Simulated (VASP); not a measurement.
# AlV3Co2Ni4 (P1) in VASP: a series of runs

The runs below take AlV3Co2Ni4 through single point, with PBEsol.

Everything below comes from runs of VASP 6.6.1. Logs are shortened: lines on timing, memory, paths and dates and some standing lists are left out, and cuts for length are marked.

### 1 The cell of the first run

The typed cell holds 20 atoms: a = 6.685 Å, b = 6.688 Å, c = 6.596 Å, α = 108.37°, β = 107.09°, γ = 113.39°.

### 2 Single point, PBEsol

Contents of INCAR:

```
SYSTEM = AlV3Co2Ni4
PREC = Accurate ; ENCUT = 520
EDIFF = 1E-6 ; ISMEAR = 0
SIGMA = 0.1 ; LREAL = Auto
LASPH = .TRUE. ; NELM = 80
ALGO = Fast ; ISIF = 2
LWAVE = .FALSE. ; LCHARG = .FALSE.
GGA = PS ; NBANDS = 116
LUSENCCL = .FALSE.
```

Contents of KPOINTS:

```
regular mesh
0
G
  3 4 4
  0 0 0
```

Contents of POSCAR:

```
AlV3Co2Ni4
1.0
   -5.3150130000      3.6699440000      1.7228300000
    5.3138480000      3.6725640000     -1.7315660000
   -1.7750160000     -3.6644110000     -5.1895900000
Al V Co Ni
2 6 4 8
Direct
    0.4473288054      0.1520160934      0.0793338167
    0.9314096291      0.6233675759      0.0793224172
    0.2101294015      0.4065898176      0.5976936931
    0.6902064073      0.9036093360      0.6072596637
    0.4119986338      0.7864286504      0.2041819637
    0.9778053850      0.0024151458      0.9898877409
    0.7575852366      0.2681909253      0.5226942609
    0.8146730010      0.6197643123      0.4303952293
    0.1008591666      0.7061602902      0.8108113573
    0.5930464783      0.1797541696      0.7756678284
    0.6353693447      0.5497758459      0.6921799156
    0.8999282942      0.3058880742      0.2160807333
    0.0607051220      0.3501194369      0.9004960919
    0.5455719582      0.8485390923      0.9080134338
    0.1516556097      0.0517970248      0.6913012603
    0.2427230023      0.7470976426      0.5011779558
    0.2967843205      0.0874339814      0.3749796770
    0.3455035670      0.4473667688      0.2976165863
    0.8502524917      0.9503175534      0.2992045933
    0.5065052144      0.5027273859      0.0043065051
```

Potentials or basis: VASP PAW PBE potentials, release 64 (Al, V_sv, Co, Ni).

On the command line:

```console
> cat potpaw_PBE.64/Al/POTCAR potpaw_PBE.64/V_sv/POTCAR potpaw_PBE.64/Co/POTCAR potpaw_PBE.64/Ni/POTCAR > POTCAR
> mpirun -np 1 vasp_std > vasp.out
```

OUTCAR:

```text
SYSTEM = AlV3Co2Ni4
   PREC = Accurate
   ENCUT = 520
   EDIFF = 1E-6
   ISMEAR = 0
   LREAL = Auto
   LASPH = .TRUE.
   NELM = 80
   ISIF = 2
   GGA = PS

 ion  position               nearest neighbor table
   1  0.447  0.152  0.079-  15 2.41  14 2.42  20 2.45   9 2.48  10 2.50  18 2.51  17 2.52  12 2.52
                             8 2.68   7 2.68   6 2.69   5 2.76
   2  0.931  0.623  0.079-  13 2.44   9 2.45  20 2.46  11 2.48  10 2.49  12 2.52  16 2.56  19 2.57
                            17 2.60   8 2.66   5 2.70   6 2.70
   3  0.210  0.407  0.598-  11 2.41  12 2.42  18 2.45  14 2.49  16 2.50  20 2.51  13 2.55  15 2.55
                             9 2.55  17 2.56  19 2.56   7 2.62
   4  0.690  0.904  0.607-  10 2.27   6 2.36   5 2.40   8 2.47  14 2.51  11 2.51  16 2.52  13 2.54
                            18 2.55   7 2.57  19 2.60  15 2.65
   5  0.412  0.786  0.204-  20 2.37   4 2.40  18 2.44  14 2.46  19 2.47  13 2.48  17 2.50   9 2.53
                            16 2.56   7 2.66   2 2.70   1 2.76
   6  0.978  0.002  0.990-   4 2.36  12 2.45  14 2.46  13 2.47  19 2.50  17 2.50  11 2.52   9 2.53
                            18 2.54  15 2.61   1 2.69   2 2.70
   7  0.758  0.268  0.523-  10 2.35  11 2.43  13 2.43   9 2.46  12 2.51   8 2.52  17 2.54   4 2.57
                            19 2.59   3 2.62   5 2.66   1 2.68
   8  0.815  0.620  0.430-   9 2.38  15 2.41  11 2.43   4 2.47  16 2.48  12 2.51   7 2.52  19 2.57
                            20 2.59  18 2.61   2 2.66   1 2.68
   9  0.101  0.706  0.811-   8 2.38   2 2.45   7 2.46   1 2.48   6 2.53  14 2.53   5 2.53  16 2.54
[... 9 lines left out ...]
  14  0.546  0.849  0.908-   1 2.42  19 2.44   5 2.46  11 2.46   6 2.46   3 2.49   4 2.51  16 2.52
                            20 2.52   9 2.53  10 2.57  12 2.57
  15  0.152  0.052  0.691-   1 2.41   8 2.41  16 2.43  19 2.44  13 2.44  10 2.55   3 2.55  20 2.55
                            17 2.58   9 2.60   6 2.61   4 2.65
  16  0.243  0.747  0.501-  15 2.43  10 2.44  12 2.47   8 2.48  18 2.50   3 2.50  14 2.52   4 2.52
                             9 2.54   2 2.56   5 2.56  17 2.59
  17  0.297  0.087  0.375-  10 2.49   5 2.50   6 2.50   1 2.52  18 2.53   7 2.54   3 2.56  11 2.58
                            19 2.58  15 2.58  16 2.59   2 2.60
  18  0.346  0.447  0.298-  11 2.42  13 2.43   5 2.44   3 2.45  16 2.50   1 2.51  20 2.53  17 2.53
                             6 2.54   4 2.55  12 2.56   8 2.61
  19  0.850  0.950  0.299-  15 2.44  14 2.44   5 2.47   6 2.50  20 2.50  12 2.52   3 2.56   2 2.57
                             8 2.57  17 2.58   7 2.59   4 2.60
  20  0.507  0.503  0.004-   5 2.37   1 2.45   2 2.46  19 2.50   3 2.51  11 2.51  13 2.52  14 2.52
                            18 2.53  15 2.55   8 2.59  10 2.59

  LATTYP: Found a triclinic cell.
 ALAT       =     6.6847584371
 B/A-ratio  =     1.1806274403
 C/A-ratio  =     1.0983962036
 COS(alpha) =     0.0013662371
 COS(beta)  =     0.5488208591
 COS(gamma) =     0.6014548939

  Lattice vectors:

 A1 = (   5.3150130000,  -3.6699440000,  -1.7228300000)
 A2 = (   7.0900290000,  -0.0055330000,   3.4667600000)
 A3 = (   0.0011650000,  -7.3425080000,   0.0087360000)

Analysis of symmetry for initial positions (statically):
[... 179 lines left out ...]
   IMIX   =      4    mixing-type and parameters
     AMIX     =   0.40;   BMIX     =  1.00
     AMIX_MAG =   1.60;   BMIX_MAG =  1.00
  volume/ion in A,a.u.               =      11.26        75.98
  Fermi-wavevector in a.u.,A,eV,Ry     =   1.573621  2.973713 33.691887  2.476284
  Thomas-Fermi vector in A             =   2.674878
   LORBIT       =      0    0 simple, 1 ext, 2 COOP (PROOUT), +10 PAW based schemes
   GGA     = PS    functional components
   LHFCALC =     F    Hartree Fock is set to
   AEXX    =    0.0000 exact exchange contribution
   IVDW    =     0    specifies the selected vdW correction
   LEPSILON=     F    determine dielectric tensor
   LRPA    =     F    only Hartree local field effects (RPA)
 non-spin polarized calculation
 RMM-DIIS sequential band-by-band and
 Gauss-broadening in eV      SIGMA  =   0.10
  energy-cutoff  :      520.00
  volume of cell :      225.19
 maximum number of plane-waves:      6076
 NGX is ok and might be reduce to    50

 number of electron     200.0000036 magnetization

 Free energy of the ion-electron system (eV)
  ---------------------------------------------------
  ext. energy  EPLUGINS =         0.00000000
  ---------------------------------------------------
  free energy    TOTEN  =      -150.43479081 eV

  energy without entropy =     -150.34011249  energy(sigma->0) =     -150.38745165

 E-fermi :  10.4346     XC(G=0): -13.3701

 val. band max:       10.4207130486   @ k =   0.0000   0.0000   0.2500
 cond. band min:      10.4353928451   @ k =  -0.3333   0.2500   0.0000
 fundamental gap:      0.0146797965
 Fermi energy:        10.4345820522

 k-point     1 :       0.0000    0.0000    0.0000
  band No.  band energies     occupation
      1     -53.7268      2.00000
      2     -53.6335      2.00000
      3     -53.6150      2.00000
      4     -53.6017      2.00000
      5     -53.3927      2.00000
      6     -53.2045      2.00000
[... 2749 lines left out ...]
    111      11.5809      0.00000
    112      11.6102      0.00000

 [... further k-points ...]

 [bands above 112 left out]

------------------------ aborting loop because EDIFF is reached ----------------------------------------

  FORCE on cell =-STRESS in cart. coord.  units (eV):
  Direction    XX          YY          ZZ          XY          YZ          ZX
  --------------------------------------------------------------------------------------
  -------------------------------------------------------------------------------------
  Total        0.0167743     -0.1181632      0.1312305     -0.0328190     -0.1536168      0.0193154
  in kB        0.1193439     -0.8406959      0.9336663     -0.2334976     -1.0929376      0.1374232
  external PRESSURE =       0.0707714 kB  Pullay stress =       0.0000000 kB

 VOLUME and BASIS-vectors are now :
 -----------------------------------------------------------------------------
  energy-cutoff  :      520.00
  volume of cell :      225.19
      direct lattice vectors                 reciprocal lattice vectors
    -5.315013000  3.669944000  1.722830000    -0.112811374  0.136106910 -0.057520857
     5.313848000  3.672564000 -1.731566000     0.056539848  0.136064898 -0.115415061
    -1.775016000 -3.664411000 -5.189590000    -0.056316067 -0.000215101 -0.173279558

 POSITION                                       TOTAL-FORCE (eV/Angst)
 -----------------------------------------------------------------------------------
     -1.71059      1.90925      0.09574        -0.027200     -0.014127      0.016479
     -1.77877      5.41691      0.11361         0.004036      0.037204      0.015636
     -0.01720      0.07419     -3.44381         0.012581     -0.029595      0.006871
      0.05529      3.62633     -3.52698         0.018138     -0.005996     -0.064644
      1.62676      3.65201     -1.71157        -0.006409      0.005514     -0.006457
     -6.94128     -0.02999     -3.45670         0.001695      0.013252     -0.007711
[... 12 lines left out ...]
     -0.00035      5.51407     -1.73345        -0.022962      0.001635      0.001947
     -0.02831      3.68936     -0.02023        -0.034473     -0.003405      0.042195
 -----------------------------------------------------------------------------------
    total drift:                                0.005542     -0.002221     -0.001269

  FREE ENERGIE OF THE ION-ELECTRON SYSTEM (eV)
  ---------------------------------------------------
  free  energy   TOTEN  =      -150.4347908131 eV

  energy  without entropy=     -150.3401124857  energy(sigma->0) =     -150.38745165
```

OSZICAR:

```text
N       E                     dE             d eps       ncg     rms          rms(c)
DAV:   1     0.259201001955E+04    0.25920E+04   -0.92665E+04  6312   0.227E+03
DAV:   2     0.140962916929E+03   -0.24510E+04   -0.24031E+04  6080   0.638E+02
DAV:   3    -0.148957413076E+03   -0.28992E+03   -0.27253E+03  6068   0.249E+02
[... 21 lines left out ...]
RMM:  25    -0.150434807468E+03   -0.39588E-05   -0.42929E-04  8566   0.612E-02    0.612E-02
RMM:  26    -0.150434784601E+03    0.22867E-04   -0.13479E-04  7378   0.425E-02    0.236E-02
RMM:  27    -0.150434793722E+03   -0.91206E-05   -0.10326E-04  8573   0.263E-02    0.260E-02
RMM:  28    -0.150434790304E+03    0.34177E-05   -0.29026E-05  7249   0.180E-02    0.106E-02
RMM:  29    -0.150434791238E+03   -0.93406E-06   -0.15786E-05  7326   0.988E-03    0.910E-03
RMM:  30    -0.150434790813E+03    0.42485E-06   -0.42211E-06  4903   0.641E-03
   1 F= -.15043479E+03 E0= -.15038745E+03  d E =-.946783E-01
```

stdout:

```text
Offloading initialized ...    1 GPUs detected
 POSCAR found type information on POSCAR AlV CoNi
 POSCAR found :  4 types and      20 ions
 scaLAPACK will be used selectively (only on CPU)
 -----------------------------------------------------------------------------
|                                                                             |
|                                                                             |
|     You enforced a specific xc type in the INCAR file but a different       |
|     I HOPE YOU KNOW WHAT YOU ARE DOING!                                     |
|                                                                             |
 -----------------------------------------------------------------------------

 LDA part: xc-table for (Slater+PW92), standard interpolation
 POSCAR, INCAR and KPOINTS ok, starting setup
 FFT: planning ... GRIDC
 FFT: planning ... GRID_SOFT
 FFT: planning ... GRID
 WAVECAR not read
 entering main loop
```

Wall time 16 min (1 × NVIDIA H100 80GB with 1 thread of AMD EPYC 7R13 (Zen 3), shared host); peak memory 1.6 GiB.

What came out:

```yaml
Free_energy: -150.4348 eV
Pressure: 0.0 GPa
Largest_force: 0.077 eV/Å
Band_gap_on_the_k_mesh: zero (bands 100 and 101 overlap by 0.06 eV)
```

Forces on the atoms (eV/Å):
```
Al  -0.027 -0.014  0.016
Al   0.004  0.037  0.016
V    0.013 -0.030  0.007
V    0.018 -0.006 -0.065
V   -0.006  0.006 -0.006
V    0.002  0.013 -0.008
V   -0.006  0.028 -0.057
V    0.037 -0.004 -0.023
Co   0.010 -0.028 -0.009
Co  -0.018  0.005 -0.001
Co  -0.026 -0.018  0.070
Co   0.015 -0.017 -0.006
Ni  -0.016  0.023  0.012
Ni   0.023 -0.024  0.006
Ni   0.013  0.017 -0.012
Ni   0.008  0.023 -0.016
Ni   0.015 -0.035  0.022
Ni   0.000  0.027  0.011
Ni  -0.023  0.002  0.002
Ni  -0.034 -0.003  0.042
```

Caveat: the PAW data sets were made with another functional, which shifts forces and pressure a little; the run has no spin polarisation.

### 3 Single point, PBEsol, collinear spin, ferromagnetic start

Contents of INCAR:

```
ALGO = Normal
EDIFF = 1E-7
ENCUT = 520
GGA = PS
ISIF = 2
ISMEAR = 0
ISPIN = 2
ISYM = 0
LASPH = T
LCHARG = T
LELF = T
LMAXMIX = 4
LORBIT = 11
LREAL = Auto
LUSENCCL = F
LVHAR = T
LWAVE = F
MAGMOM = 0 0 0 0 0 0 0 0 3 3 3 3 2 2 2 2 2 2 2 2
NBANDS = 120
NELM = 150
PREC = Accurate
SIGMA = 0.1
```

Contents of KPOINTS:

```
Automatic mesh
0
Gamma
  3 3 2
  0 0 0.5
```

POSCAR: that of step 2 with these lines changed.

```diff
@@ -2,5 +2,5 @@
 1.0
-   -5.3150130000      3.6699440000      1.7228300000
-    5.3138480000      3.6725640000     -1.7315660000
-   -1.7750160000     -3.6644110000     -5.1895900000
+   -5.3150133650      3.6699439385      1.7228304420
+    5.3138482835      3.6725639393     -1.7315656882
+   -1.7750156815     -3.6644112339     -5.1895904147
 Al V Co Ni
@@ -13,3 +13,3 @@
     0.4119986338      0.7864286504      0.2041819637
-    0.9778053850      0.0024151458      0.9898877409
+    0.9778053850      1.0024151458      0.9898877409
     0.7575852366      0.2681909253      0.5226942609
```

Potentials or basis: VASP PAW PBE potentials, release 64 (Al, V_sv, Co, Ni).

On the command line:

```console
> cat potpaw_PBE.64/Al/POTCAR potpaw_PBE.64/V_sv/POTCAR potpaw_PBE.64/Co/POTCAR potpaw_PBE.64/Ni/POTCAR > POTCAR
> mpirun -np 1 vasp_std > vasp.out
```

OUTCAR:

```text
EDIFF = 1E-7
   ENCUT = 520
   GGA = PS
   ISIF = 2
   ISMEAR = 0
   ISPIN = 2
   ISYM = 0
   LASPH = T
   LORBIT = 11
   LREAL = Auto
   NELM = 150
   PREC = Accurate

 ion  position               nearest neighbor table
   1  0.447  0.152  0.079-  15 2.41  14 2.42  20 2.45   9 2.48  10 2.50  18 2.51  17 2.52  12 2.52
                             8 2.68   7 2.68   6 2.69   5 2.76
   2  0.931  0.623  0.079-  13 2.44   9 2.45  20 2.46  11 2.48  10 2.49  12 2.52  16 2.56  19 2.57
                            17 2.60   8 2.66   5 2.70   6 2.70
   3  0.210  0.407  0.598-  11 2.41  12 2.42  18 2.45  14 2.49  16 2.50  20 2.51  13 2.55  15 2.55
                             9 2.55  17 2.56  19 2.56   7 2.62
   4  0.690  0.904  0.607-  10 2.27   6 2.36   5 2.40   8 2.47  14 2.51  11 2.51  16 2.52  13 2.54
                            18 2.55   7 2.57  19 2.60  15 2.65
   5  0.412  0.786  0.204-  20 2.37   4 2.40  18 2.44  14 2.46  19 2.47  13 2.48  17 2.50   9 2.53
                            16 2.56   7 2.66   2 2.70   1 2.76
   6  0.978  0.002  0.990-   4 2.36  12 2.45  14 2.46  13 2.47  19 2.50  17 2.50  11 2.52   9 2.53
                            18 2.54  15 2.61   1 2.69   2 2.70
   7  0.758  0.268  0.523-  10 2.35  11 2.43  13 2.43   9 2.46  12 2.51   8 2.52  17 2.54   4 2.57
                            19 2.59   3 2.62   5 2.66   1 2.68
   8  0.815  0.620  0.430-   9 2.38  15 2.41  11 2.43   4 2.47  16 2.48  12 2.51   7 2.52  19 2.57
                            20 2.59  18 2.61   2 2.66   1 2.68
   9  0.101  0.706  0.811-   8 2.38   2 2.45   7 2.46   1 2.48   6 2.53  14 2.53   5 2.53  16 2.54
[... 2291 lines left out ...]
     5.313848283  3.672563939 -1.731565688     0.056539843  0.136064913 -0.115415063
    -1.775015681 -3.664411234 -5.189590415    -0.056316066 -0.000215084 -0.173279560

 POSITION                                       TOTAL-FORCE (eV/Angst)
 -----------------------------------------------------------------------------------
     -1.71059      1.90925      0.09574        -0.018542      0.004182      0.004753
     -1.77877      5.41691      0.11361        -0.002804      0.017989      0.017685
     -0.01720      0.07419     -3.44381         0.008187      0.004436      0.014187
      0.05529      3.62633     -3.52698        -0.004915     -0.006325      0.024951
      1.62676      3.65201     -1.71157         0.013768      0.017042     -0.002905
     -6.94128     -0.03000     -3.45670         0.015015     -0.012812     -0.020903
[... 12 lines left out ...]
     -0.00035      5.51407     -1.73345        -0.013191      0.002514     -0.004507
     -0.02831      3.68936     -0.02023        -0.001255      0.005085      0.003827
 -----------------------------------------------------------------------------------
    total drift:                                0.005582     -0.002203     -0.001330

  FREE ENERGIE OF THE ION-ELECTRON SYSTEM (eV)
  ---------------------------------------------------
  free  energy   TOTEN  =      -150.4449525187 eV

  energy  without entropy=     -150.3526777987  energy(sigma->0) =     -150.39881516

 total charge

# of ion       s       p       d       tot
------------------------------------------
    1        0.415   0.441   0.000   0.856
    2        0.407   0.433   0.000   0.840
    3        2.330   6.250   3.024  11.604
    4        2.374   6.252   3.222  11.848
    5        2.341   6.250   3.101  11.692
    6        2.331   6.248   3.087  11.666
[... 12 lines left out ...]
   19        0.555   0.584   8.339   9.479
   20        0.538   0.560   8.388   9.486
--------------------------------------------------
tot         21.302  45.186 115.049 181.536

 magnetization (x)

# of ion       s       p       d       tot
------------------------------------------
    1       -0.000  -0.000   0.000  -0.000
    2       -0.000  -0.000   0.000  -0.000
    3       -0.000  -0.000  -0.000  -0.000
    4       -0.000  -0.000  -0.000  -0.000
    5        0.000   0.000   0.000   0.000
    6       -0.000  -0.000   0.000   0.000
[... 12 lines left out ...]
   19        0.000  -0.000   0.000   0.000
   20       -0.000  -0.000   0.000   0.000
--------------------------------------------------
tot         -0.000  -0.000   0.001   0.001
```

stdout:

```text
Offloading initialized ...    1 GPUs detected
 POSCAR found type information on POSCAR AlV CoNi
 POSCAR found :  4 types and      20 ions
 scaLAPACK will be used selectively (only on CPU)
 -----------------------------------------------------------------------------
|                                                                             |
|                                                                             |
|     You enforced a specific xc type in the INCAR file but a different       |
|     I HOPE YOU KNOW WHAT YOU ARE DOING!                                     |
|                                                                             |
 -----------------------------------------------------------------------------

 LDA part: xc-table for (Slater+PW92), standard interpolation
 POSCAR, INCAR and KPOINTS ok, starting setup
 FFT: planning ... GRIDC
 FFT: planning ... GRID_SOFT
 FFT: planning ... GRID
 WAVECAR not read
 entering main loop
```

Wall time 12 min (1 × NVIDIA H100 80GB with 1 thread of AMD EPYC 7R13 (Zen 3), shared host); peak memory 1.6 GiB.

What came out:

| Quantity | Value |
| --- | --- |
| Free energy | -150.4450 eV |
| Pressure | 0.0 GPa |
| Largest force | 0.041 eV/Å |
| Band gap on the k mesh | zero (filled and empty bands overlap) |
| Net moment | 0.00 μB per cell |
| Valence electrons inside the program's atomic spheres | Al 0.86, 0.84; V 11.60, 11.85, 11.69, 11.67, 11.74, 11.71; Co 8.46, 8.41, 8.47, 8.40; Ni 9.52, 9.51, 9.46, 9.42, 9.48, 9.49 (each value once) |

Forces in eV/Å, atoms in the order of the input:
```
Al  -0.019  0.004  0.005
Al  -0.003  0.018  0.018
V    0.008  0.004  0.014
V   -0.005 -0.006  0.025
V    0.014  0.017 -0.003
V    0.015 -0.013 -0.021
V    0.028 -0.001 -0.029
V    0.015  0.005 -0.011
Co  -0.025 -0.020  0.000
Co   0.002 -0.007 -0.015
Co  -0.011  0.004  0.019
Co  -0.015 -0.027  0.003
Ni  -0.001  0.006  0.001
Ni  -0.004 -0.003 -0.012
Ni   0.018  0.010 -0.001
Ni   0.003 -0.002 -0.008
Ni  -0.003 -0.002  0.002
Ni  -0.005  0.003  0.014
Ni  -0.013  0.003 -0.005
Ni  -0.001  0.005  0.004
```

Stress tensor (GPa, compression positive):
```
 0.03  0.01  0.03
 0.01  0.01  0.01
 0.03  0.01 -0.12
```

Levels at points of the mesh, in eV from the Fermi level:
Spin up:
```tsv
k point	band 98	band 99	band 100	band 101	band 102	band 103
(0.00, 0.00, 0.25)	-0.23	-0.16	-0.09	-0.01	0.13	0.20
```
Spin down:
```
           k point  band 96  band 97  band 98  band 99  band 100  band 101  band 102  band 103  band 104  band 105
(0.00, 0.00, 0.25)    -0.45    -0.37    -0.23    -0.16     -0.09     -0.01      0.13      0.20      0.35      0.42
```

Caveat: the k points lie up to 0.51 Å⁻¹ apart; the moments typed at the start vanished in this run; the PAW data sets were made with another functional, which shifts forces and pressure a little.
